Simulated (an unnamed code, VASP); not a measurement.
**One calculation of GaN, two programs**

POSCAR

```
GaN
1.0
    2.9806400000      0.0000000000      0.0000000000
   -1.4903200000      2.5813100000      0.0000000000
    0.0000000000      0.0000000000      2.6833700000
Ga N
1 1
Direct
    0.6666700000      0.3333300000      0.5000000000
    0.0000000000      0.0000000000      0.0000000000
```

Contents of INCAR.step1:

```
SYSTEM = GaN
PREC = Accurate
ENCUT = 600
EDIFF = 1E-5
ISMEAR = -1
SIGMA = 0.05
LREAL = .False.
LASPH = .True.
NELM = 100
ALGO = Normal
LWAVE = .True.
LCHARG = .False.
GGA = PE
NBANDS = 16
```

File INCAR.step2:

```
SYSTEM = GaN
PREC = Accurate
ENCUT = 600
EDIFF = 1E-7
ISMEAR = -1
SIGMA = 0.05
LREAL = .False.
LASPH = .True.
NELM = 100
ALGO = Normal
ISIF = 3
LWAVE = .False.
LCHARG = .False.
GGA = PE
LHFCALC = .True.
AEXX = 1.0
ALDAC = 0.0
AGGAC = 0.0
PRECFOCK = Normal
IBRION = 2
NSW = 60
EDIFFG = -0.01
ISTART = 1
```

KPOINTS

```
regular mesh
0
Gamma
  5 5 5
  0 0 0
```

The input input.yaml:

```yaml
crystal:
  lattice:
    - [2.98064, 0.0, 0.0]
    - [-1.49032, 2.58131, 0.0]
    - [0.0, 0.0, 2.68337]
  atoms:
    - { symbol: Ga, position: [0.66667, 0.33333, 0.5] }
    - { symbol: "N", position: [0.0, 0.0, 0.0] }
hamiltonian:
  xc: hf
  pseudopotentials: { kind: paw }
kpoints:
  mp_grid: { grid: [5, 5, 5] }
scf:
  occupations: { method: fermi_dirac, width: 0.05 }
output:
  forces: true
  stress: true
  eigenvalues: true
relax:
  f_tol: 0.01
  max_steps: 40
  cell: { stress_tol: 0.05 }
```

Alike in both runs: task relaxation of cell and atoms; functional HF; k mesh 5 × 5 × 5; occupations fermi-dirac, width 0.05 eV; no spin polarisation.

|  | VASP | unnamed code |
| --- | --- | --- |
| version | VASP 6.6.1 | unnamed code |
| potentials or method | VASP PAW PBE potentials, release 64 (Ga_d, N) | unnamed-code PAW |
| plane-wave cutoff (eV) | 600 | 420 |
| valence electrons in the cell | 18 | 18 |

```tsv
	VASP	unnamed code	unnamed code less VASP
gap on the k mesh at the Fermi level, each at its own relaxed structure (eV)	8.24	8.13	-0.106
relaxed volume (Å³/atom)	9.76	9.71	-0.051
relaxed length of the cell vector where the two differ most in proportion (Å)	2.639	2.634	-0.0048
```

VASP's potentials were made for PBE, not for HF.

The k mesh is coarse, so the values compare programs but aren't converged. Noted on the unnamed code's run: odd divisions of the mesh miss points on the zone boundary, where band edges often lie, so the gap on the mesh can be too wide; the plane-wave basis is chosen anew once the cell has moved, so the energies of steps on either side of that aren't comparable.

Cost of the runs:

- unnamed code: 62 s of wall time on 2 threads of an Arm Neoverse V1, started by `dft run input.yaml --threads 2 --pin off --max-ram 5632MiB --backend cpu --events-out ev --progress --plain --runs-dir out`.

Each time is that of a single run on a host shared with other jobs, which can slow it. The unnamed code's time covers its whole relaxation, of 8 steps. The unnamed code was a development build. These times show the scale of the cost.
